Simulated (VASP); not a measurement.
# TiTe2 (P-3m1) in VASP: settings compared

Aim: see how the results for TiTe2 move with the level of theory and the settings. Levels: r2SCAN+rVV10, r2SCAN+D3(BJ). Tasks: single point.

Everything below comes from runs of VASP 6.6.1. Logs are shortened: lines on timing, memory, paths and dates and some standing lists are left out, and cuts for length are marked.

### Step 1. The cell of the first run

Symmetry: P-3m1, No. 164, trigonal system. The conventional cell has a = 3.823 Å, b = 3.823 Å, c = 6.693 Å, α = 90.00°, β = 90.00°, γ = 120.00°. Within 3.9 Å of Ti (site symmetry -3m) lie 6 Te at 2.78 Å and 6 Ti at 3.82 Å. Te (site symmetry 3m) has 3 Ti at 2.78 Å and 12 Te at 3.82 to 4.03 Å within 4.1 Å.

### Step 2. Single point, r2SCAN+rVV10 (28.25 Å³/atom)

Contents of POSCAR:

```
TiTe2
1.0
    3.8234134080      0.0000000000      0.0000000000
   -1.9117067040      3.3111731404      0.0000000000
    0.0000000000      0.0000000000      6.6934409326
Ti Te
1 2
Direct
    0.0000000000      0.0000000000      0.0000000000
    0.3333333333      0.6666666667      0.2514835926
    0.6666666667      0.3333333333      0.7485164074
```

Contents of INCAR.step1:

```
SYSTEM = TiTe2
  ALGO = Normal
  EDIFF = 1E-4
  ENCUT = 520
  GGA = PE
  ISMEAR = 0
  LASPH = .True.
  LCHARG = .False.
  LREAL = .False.
  LWAVE = .True.
  NBANDS = 19
  NELM = 80
  PREC = Accurate
  SIGMA = 0.05
```

Contents of INCAR.step2:

```
SYSTEM = TiTe2
  ALGO = Normal
  BPARAM = 11.95
  CPARAM = 0.0093
  EDIFF = 1E-6
  ENCUT = 520
  ISIF = 2
  ISMEAR = 0
  ISTART = 1
  IVDW_NL = 2
  LASPH = .True.
  LCHARG = .True.
  LELF = .True.
  LMIXTAU = .True.
  LREAL = .False.
  LUSE_VDW = .True.
  LVHAR = .True.
  LWAVE = .False.
  METAGGA = R2SCAN
  NBANDS = 19
  NELM = 80
  PREC = Accurate
  SIGMA = 0.05
```

Contents of KPOINTS:

```
k-points
0
Gamma
  8 8 4
  0 0 0
```

Potentials or basis: VASP PAW PBE potentials, release 64 (Ti_sv, Te).

Command:

```sh
$ cat potpaw_PBE.64/Ti_sv/POTCAR potpaw_PBE.64/Te/POTCAR > POTCAR
$ cp INCAR.step1 INCAR
$ mpirun -np 1 vasp_std > vasp.out
$ cp INCAR.step2 INCAR
$ mpirun -np 1 vasp_std > vasp.out
```

OUTCAR:

```text
SYSTEM = TiTe2
   BPARAM = 11.95
   EDIFF = 1E-6
   ENCUT = 520
   ISIF = 2
   ISMEAR = 0
   ISTART = 1
   IVDW_NL = 2
   LASPH = .True.
   LREAL = .False.
   METAGGA = R2SCAN
   NELM = 80
   PREC = Accurate

 ion  position               nearest neighbor table
   1  0.000  0.000  0.000-   2 2.78   3 2.78   2 2.78   3 2.78   3 2.78   2 2.78
   2  0.333  0.667  0.251-   1 2.78   1 2.78   1 2.78
   3  0.667  0.333  0.749-   1 2.78   1 2.78   1 2.78

  LATTYP: Found a hexagonal cell.
 ALAT       =     3.8234134080
 C/A-ratio  =     1.7506453575

  Lattice vectors:

 A1 = (   3.8234134080,   0.0000000000,   0.0000000000)
 A2 = (  -1.9117067040,   3.3111731404,   0.0000000000)
 A3 = (   0.0000000000,   0.0000000000,   6.6934409326)

Analysis of symmetry for initial positions (statically):
=====================================================================
 Subroutine PRICEL returns:
 Original cell was already a primitive cell.

 Routine SETGRP: Setting up the symmetry group for a
 hexagonal supercell.

 Subroutine GETGRP returns: Found 12 space group operations
 (whereof 12 operations were pure point group operations)
 out of a pool of 24 trial point group operations.

The static configuration has the point symmetry D_3d.

Analysis of symmetry for dynamics (positions and initial velocities):
=====================================================================
 Subroutine PRICEL returns:
 Original cell was already a primitive cell.

 Routine SETGRP: Setting up the symmetry group for a
 hexagonal supercell.

 Subroutine GETGRP returns: Found 12 space group operations
 (whereof 12 operations were pure point group operations)
 out of a pool of 24 trial point group operations.

The dynamic configuration has the point symmetry D_3d.

 Subroutine INISYM returns: Found 12 space group operations
 (whereof 12 operations are pure point group operations),
 and found     1 'primitive' translations

----------------------------------------------------------------------------------------

                                     Primitive cell

  volume of cell :      84.7389

  direct lattice vectors                    reciprocal lattice vectors
     3.823413408  0.000000000  0.000000000     0.261546397  0.151003883  0.000000000
    -1.911706704  3.311173140  0.000000000     0.000000000  0.302007765  0.000000000
     0.000000000  0.000000000  6.693440933     0.000000000  0.000000000  0.149399989

  length of vectors
     3.823413408  3.823413408  6.693440933     0.302007765  0.302007765  0.149399989

  position of ions in fractional coordinates (direct lattice)
     0.000000000  0.000000000  0.000000000
     0.333333333  0.666666667  0.251483593
     0.666666667  0.333333333  0.748516407

  ion indices of the primitive-cell ions
   primitive index   ion index
                 1           1
                 2           2
                 3           3

----------------------------------------------------------------------------------------

 KPOINTS: k-points

Automatic generation of k-mesh.
 Grid dimensions read from file:
 generate k-points for:    8    8    4

 Generating k-lattice:

  Cartesian coordinates                     Fractional coordinates (reciprocal lattice)
     0.032693300  0.018875485  0.000000000     0.125000000 -0.000000000  0.000000000
     0.000000000  0.037750971  0.000000000     0.000000000  0.125000000  0.000000000
     0.000000000  0.000000000  0.037349997     0.000000000  0.000000000  0.250000000

  Length of vectors
     0.037750971  0.037750971  0.037349997

  Shift w.r.t. Gamma in fractional coordinates (k-lattice)
     0.000000000  0.000000000  0.000000000

 Subroutine IBZKPT returns following result:
 ===========================================

 Found     35 irreducible k-points:

 Following reciprocal coordinates:
            Coordinates               Weight
  0.000000  0.000000  0.000000      1.000000
  0.125000 -0.000000  0.000000      6.000000
  0.250000 -0.000000  0.000000      6.000000
  0.375000 -0.000000  0.000000      6.000000
  0.500000 -0.000000  0.000000      3.000000
  0.125000  0.125000  0.000000      6.000000
[... 16 lines left out ...]
 -0.125000  0.500000  0.250000     12.000000
  0.250000  0.250000  0.250000     12.000000
 [... further k-points ...]
   k-points           NKPTS =     35   k-points in BZ     NKDIM =     35   number of bands    NBANDS=     19
   number of dos      NEDOS =    301   number of ions     NIONS =      3
   total plane-waves  NPLWV =  39200
   dimension x,y,z NGX =    28 NGY =   28 NGZ =   50
   dimension x,y,z NGXF=    56 NGYF=   56 NGZF=  100
   ions per type =               1   2
   NGX,Y,Z   is equivalent  to a cutoff of  12.17, 12.17, 12.42 a.u.
   NGXF,Y,Z  is equivalent  to a cutoff of  24.35, 24.35, 24.84 a.u.
 SYSTEM =  TiTe2
   PREC   = accura    normal or accurate (medium, high low for compatibility)
   ISTART =      1    job   : 0-new  1-cont  2-samecut
   ICHARG =      0    charge: 1-file 2-atom 10-const
   ISPIN  =      1    spin polarized calculation?
   LNONCOLLINEAR =      F non collinear calculations
   LSORBIT =      F    spin-orbit coupling
   LASPH  =      T    aspherical Exc in radial PAW
   ENCUT  =  520.0 eV  38.22 Ry    6.18 a.u.   7.11  7.11 12.45*2*pi/ulx,y,z
   NELM   =     80;   NELMIN=  2; NELMDL=  0     # of ELM steps
   EDIFF  = 0.1E-05   stopping-criterion for ELM
   LREAL  =      F    real-space projection
   EDIFFG = 0.1E-04   stopping-criterion for IOM
   NSW    =      0    number of steps for IOM
   IBRION =     -1    ionic relax: 0-MD 1-quasi-New 2-CG
   NFREE  =      0    steps in history (QN), initial steepest desc. (CG)
   ISIF   =      2    stress and relaxation
   ISYM   =      2    0-nonsym 1-usesym 2-fastsym
   POTIM  = 0.5000    time-step for ionic-motion
   TEBEG  =    0.0;   TEEND  =   0.0 temperature during run
   PSTRESS=    0.0 pullay stress
   NELECT =      24.0000    total number of electrons
   NUPDOWN=      -1.0000    fix difference up-down
   EMIN   =  10.00;   EMAX   =-10.00  energy-range for DOS
   EFERMI =   0.00;   METHOD = LEGACY
   ISMEAR =     0;   SIGMA  =   0.05  broadening in eV -4-tet -1-fermi 0-gaus
   EFERMI_NEDOS =   21; number of points for ismear=-14 and -15
   IALGO  =     38    algorithm
   IMIX   =      4    mixing-type and parameters
     AMIX     =   0.40;   BMIX     =  1.00
     AMIX_MAG =   1.60;   BMIX_MAG =  1.00
  volume/ion in A,a.u.               =      28.25       190.62
  Fermi-wavevector in a.u.,A,eV,Ry     =   1.075105  2.031655 15.726317  1.155852
  Thomas-Fermi vector in A             =   2.210953
   LORBIT       =      0    0 simple, 1 ext, 2 COOP (PROOUT), +10 PAW based schemes
   METAGGA = R2SCAN    functional components
   LHFCALC =     F    Hartree Fock is set to
   AEXX    =    0.0000 exact exchange contribution
   IVDW_NL    =     2    kernel type
   BPARAM     =11.9500
   IVDW    =     0    specifies the selected vdW correction
   LEPSILON=     F    determine dielectric tensor
   LRPA    =     F    only Hartree local field effects (RPA)
 non-spin polarized calculation
 Gauss-broadening in eV      SIGMA  =   0.05
  energy-cutoff  :      520.00
  volume of cell :       84.74
 maximum number of plane-waves:      2300
   NGX = 15   NGY = 15   NGZ = 25

 number of electron      23.9999999 magnetization

 Free energy of the ion-electron system (eV)
  ---------------------------------------------------
  ext. energy  EPLUGINS =         0.00000000
  ---------------------------------------------------
  free energy    TOTEN  =       -65.67591825 eV

  energy without entropy =      -65.67424019  energy(sigma->0) =      -65.67507922

 E-fermi :   6.1698     XC(G=0): -10.0794

 val. band max:        6.1686018311   @ k =   0.5000  -0.0000   0.2500
 cond. band min:       6.2435270357   @ k =   0.5000  -0.0000   0.0000
 fundamental gap:      0.0749252046
 Fermi energy:         6.1697860018

 k-point     1 :       0.0000    0.0000    0.0000
  band No.  band energies     occupation
      1     -53.9383      2.00000
      2     -29.1449      2.00000
      3     -29.1449      2.00000
      4     -29.1060      2.00000
      5      -6.6192      2.00000
      6      -5.2103      2.00000
[... 11 lines left out ...]
     18      11.6587      0.00000
     19      12.4413      0.00000

 k-point     2 :       0.1250   -0.0000    0.0000
  band No.  band energies     occupation
      1     -53.9379      2.00000
      2     -29.1505      2.00000
      3     -29.1462      2.00000
      4     -29.1047      2.00000
      5      -6.4470      2.00000
      6      -5.1231      2.00000
[... 11 lines left out ...]
     18      12.5100      0.00000
     19      13.1026      0.00000

 k-point     3 :       0.2500   -0.0000    0.0000
  band No.  band energies     occupation
      1     -53.9369      2.00000
      2     -29.1641      2.00000
      3     -29.1493      2.00000
      4     -29.1014      2.00000
      5      -5.9688      2.00000
      6      -4.9052      2.00000
[... 11 lines left out ...]
     18      12.1697      0.00000
     19      13.1104      0.00000

 k-point     4 :       0.3750   -0.0000    0.0000
  band No.  band energies     occupation
      1     -53.9360      2.00000
      2     -29.1776      2.00000
      3     -29.1523      2.00000
      4     -29.0982      2.00000
      5      -5.3290      2.00000
      6      -4.7092      2.00000
[... 407 lines left out ...]
     18      11.1541      0.00000
     19      12.7884      0.00000

 k-point    23 :      -0.1250    0.5000    0.2500
  band No.  band energies     occupation
      1     -53.9356      2.00000
      2     -29.1801      2.00000
      3     -29.1567      2.00000
      4     -29.0968      2.00000
      5      -4.9699      2.00000
      6      -4.6583      2.00000
[... 11 lines left out ...]
     18      11.4877      0.00000
     19      12.4954      0.00000

 k-point    24 :       0.2500    0.2500    0.2500
  band No.  band energies     occupation
      1     -53.9356      2.00000
      2     -29.1758      2.00000
      3     -29.1610      2.00000
      4     -29.0968      2.00000
      5      -4.9772      2.00000
      6      -4.6733      2.00000
[... 11 lines left out ...]
     18      11.6728      0.00000
     19      12.4779      0.00000

 [... further k-points ...]

------------------------ aborting loop because EDIFF is reached ----------------------------------------

  FORCE on cell =-STRESS in cart. coord.  units (eV):
  Direction    XX          YY          ZZ          XY          YZ          ZX
  --------------------------------------------------------------------------------------
  -------------------------------------------------------------------------------------
  Total       -0.4121548     -0.4121548     -0.4111778      0.0000000     -0.0000000     -0.0000000
  in kB       -7.7927069     -7.7927069     -7.7742350      0.0000000     -0.0000000     -0.0000000
  external PRESSURE =      -7.7865496 kB  Pullay stress =       0.0000000 kB

 VOLUME and BASIS-vectors are now :
 -----------------------------------------------------------------------------
  energy-cutoff  :      520.00
  volume of cell :       84.74
      direct lattice vectors                 reciprocal lattice vectors
     3.823413408  0.000000000  0.000000000     0.261546397  0.151003883  0.000000000
    -1.911706704  3.311173140  0.000000000     0.000000000  0.302007765  0.000000000
     0.000000000  0.000000000  6.693440933     0.000000000  0.000000000  0.149399989

 POSITION                                       TOTAL-FORCE (eV/Angst)
 -----------------------------------------------------------------------------------
      0.00000      0.00000      0.00000        -0.000000      0.000000      0.000000
     -0.00000      2.20745      1.68329         0.000000     -0.000000      0.026307
      1.91171      1.10372      5.01015        -0.000000      0.000000     -0.026307
 -----------------------------------------------------------------------------------
    total drift:                                0.000000      0.000000      0.000000

  FREE ENERGIE OF THE ION-ELECTRON SYSTEM (eV)
  ---------------------------------------------------
  free  energy   TOTEN  =       -65.6759182508 eV

  energy  without entropy=      -65.6742401940  energy(sigma->0) =      -65.67507922
```

It took 2.8 min on 1 thread of Intel Xeon Platinum 8488C (Sapphire Rapids), shared host; peak memory 0.37 GiB.

What came out:

| Property | Result |
| --- | --- |
| Free energy | -65.6759 eV |
| Pressure | -0.8 GPa |
| Largest force | 0.026 eV/Å |
| Band gap on the k mesh | zero (bands 12 and 13 overlap by 0.51 eV) |

Forces on the atoms (eV/Å):
```
Ti   0.000  0.000  0.000
Te   0.000  0.000  0.026
Te   0.000  0.000 -0.026
```

Caveat: the PAW data sets were made with another functional, which shifts forces and pressure a little; spin-orbit coupling is left out, which moves the levels of the heavy elements.

### Step 3. Single point, r2SCAN+D3(BJ) (28.27 Å³/atom)

Contents of POSCAR:

```
TiTe2
1.0
    3.8215938466      0.0000000000      0.0000000000
   -1.9107969233      3.3095973541      0.0000000000
    0.0000000000      0.0000000000      6.7045725242
Ti Te
1 2
Direct
    0.0000000000      0.0000000000      0.0000000000
    0.3333333333      0.6666666667      0.2509040135
    0.6666666667      0.3333333333      0.7490959865
```

Contents of INCAR.step1:

```
PREC = Accurate
ENCUT = 520
ISMEAR = 0
SIGMA = 0.05
LREAL = F
LASPH = T
NELM = 80
NBANDS = 19
GGA = PE
ALGO = Normal
EDIFF = 1E-4
LWAVE = T
LCHARG = F
```

Contents of INCAR.step2:

```
PREC = Accurate
ENCUT = 520
EDIFF = 1E-7
ISMEAR = 0
SIGMA = 0.05
LREAL = F
LASPH = T
NELM = 80
ALGO = Normal
ISIF = 2
LWAVE = F
LCHARG = F
METAGGA = R2SCAN
LMIXTAU = T
IVDW = 12
VDW_S6 = 1.0
VDW_S8 = 0.78981345
VDW_A1 = 0.49484001
VDW_A2 = 5.73083694
NBANDS = 19
ISTART = 1
```

Contents of KPOINTS:

```
Automatic mesh
0
Gamma
  8 8 4
```

Potentials or basis: VASP PAW PBE potentials, release 64 (Ti_sv, Te).

Command:

```sh
$ cat potpaw_PBE.64/Ti_sv/POTCAR potpaw_PBE.64/Te/POTCAR > POTCAR
$ cp INCAR.step1 INCAR
$ mpirun -np 1 vasp_std > vasp.out
$ cp INCAR.step2 INCAR
$ mpirun -np 1 vasp_std > vasp.out
```

Wall time 2.2 min (1 thread of Intel Xeon Platinum 8488C (Sapphire Rapids), shared host); peak memory 0.23 GiB.

It converged, with:

```yaml
Free_energy: -66.9429 eV
Pressure: -1.2 GPa
Largest_force: 0.014 eV/Å
Band_gap_on_the_k_mesh: zero (bands 12 and 13 overlap by 0.51 eV)
Dispersion_energy_per_atom: -0.217 eV
```

Forces in eV/Å, atoms in the order of the input:
```
Ti   0.000  0.000  0.000
Te   0.000  0.000  0.014
Te   0.000  0.000 -0.014
```

Levels at points of the mesh, in eV from the Fermi level:
| k point | band 9 | band 10 | band 11 | band 12 | band 13 | band 14 | band 15 | band 16 |
| --- | --- | --- | --- | --- | --- | --- | --- | --- |
| (0.00, 0.00, 0.00) | -2.04 | 0.13 | 0.35 | 0.35 | 0.50 | 0.80 | 0.80 | 3.12 |
| (0.50, 0.00, 0.00) | -2.71 | -2.55 | -2.11 | -1.32 | 0.07 | 1.11 | 1.48 | 2.49 |
| (0.00, 0.00, 0.50) | -1.99 | -1.99 | 0.34 | 0.34 | 0.60 | 0.60 | 1.06 | 3.41 |
| (0.50, 0.00, 0.50) | -2.59 | -2.28 | -1.33 | -0.98 | -0.16 | 1.10 | 1.45 | 2.69 |

Caveat: three body term missing; the PAW data sets were made with another functional, which shifts forces and pressure a little; spin-orbit coupling is left out, which moves the levels of the heavy elements.

### Step 4. Single point, r2SCAN+D3(BJ) (28.27 Å³/atom)

Contents of POSCAR:

```
TiTe2
1.0
    3.8331465034      0.0000000000      0.0000000000
   -1.9165732517      3.3196022483      0.0000000000
    0.0000000000      0.0000000000      6.6642198250
Ti Te
1 2
Direct
    0.0000000000      0.0000000000      0.0000000000
    0.3333333333      0.6666666667      0.2542374700
    0.6666666667      0.3333333333      0.7457625300
```

Changes to INCAR.step1 since step 3:

```diff
@@ -6,3 +6,3 @@
 LASPH = T
-NELM = 80
+NELM = 100
 NBANDS = 19
```

Changes to INCAR.step2 since step 3:

```diff
@@ -7,3 +7,3 @@
 LASPH = T
-NELM = 80
+NELM = 100
 ALGO = Normal
```

KPOINTS is that of step 3.

Command:

```sh
$ cat potpaw_PBE.64/Ti_sv/POTCAR potpaw_PBE.64/Te/POTCAR > POTCAR
$ cp INCAR.step1 INCAR
$ mpirun -np 1 vasp_std > vasp.out
$ cp INCAR.step2 INCAR
$ mpirun -np 1 vasp_std > vasp.out
```

Run time: 2.9 min. Hardware: 1 thread of Intel Xeon Platinum 8488C (Sapphire Rapids), shared host; peak memory 0.24 GiB.

The run converged. Its results:

| Item | Value |
| --- | --- |
| Free energy | -66.9398 eV |
| Pressure | -1.9 GPa |
| Largest force | 0.158 eV/Å |
| Band gap on the k mesh | zero (bands 12 and 13 overlap by 0.51 eV) |
| Dispersion energy per atom | -0.217 eV |

Forces in eV/Å, atoms in the order of the input:
```
Ti   0.000  0.000  0.000
Te   0.000  0.000 -0.158
Te   0.000  0.000  0.158
```

Stress tensor (GPa, compression positive):
```
-1.90  0.00  0.00
 0.00 -1.90  0.00
 0.00  0.00 -2.00
```

Levels at points of the mesh, in eV from the Fermi level:
```csv
k point,band 9,band 10,band 11,band 12,band 13,band 14,band 15,band 16
"(0.00, 0.00, 0.00)",-2.01,0.20,0.35,0.35,0.49,0.78,0.78,3.03
"(0.50, 0.00, 0.00)",-2.75,-2.53,-2.08,-1.33,0.07,1.09,1.46,2.43
"(0.00, 0.00, 0.50)",-1.96,-1.96,0.34,0.34,0.56,0.56,1.05,3.35
"(0.50, 0.00, 0.50)",-2.58,-2.27,-1.29,-0.96,-0.16,1.09,1.43,2.61
```

Caveat: three body term missing; the PAW data sets were made with another functional, which shifts forces and pressure a little; spin-orbit coupling is left out, which moves the levels of the heavy elements.

### Step 5. Overview

```csv
level,cell,gap on the mesh (eV),pressure (GPa),largest force (eV/Å)
r2SCAN+rVV10,"a = 3.823, b = 3.823, c = 6.693 Å, angles 90.0, 90.0, 120.0°, 3 atoms, atomic positions A",none,-0.8,0.03
r2SCAN+D3(BJ),"a = 3.822, b = 3.822, c = 6.705 Å, angles 90.0, 90.0, 120.0°, 3 atoms, atomic positions B",none,-1.2,0.01
r2SCAN+D3(BJ),"a = 3.833, b = 3.833, c = 6.664 Å, angles 90.0, 90.0, 120.0°, 3 atoms, atomic positions C",none,-1.9,0.16
```

Alike in all rows: task single point; potentials or basis VASP PAW PBE potentials, release 64 (Ti_sv, Te); no spin polarisation; k mesh 8 × 8 × 4; cutoff (eV) 520; smearing gaussian 0.05 eV.

Caveats: the PAW data sets were made with another functional, which shifts forces and pressure a little; spin-orbit coupling is left out, which moves the levels of the heavy elements; three body term missing (at least some runs).

Absolute energies hang on the potentials; compare differences alone.

The gap in the log of VASP goes by the Fermi energy; the results here count the filled bands.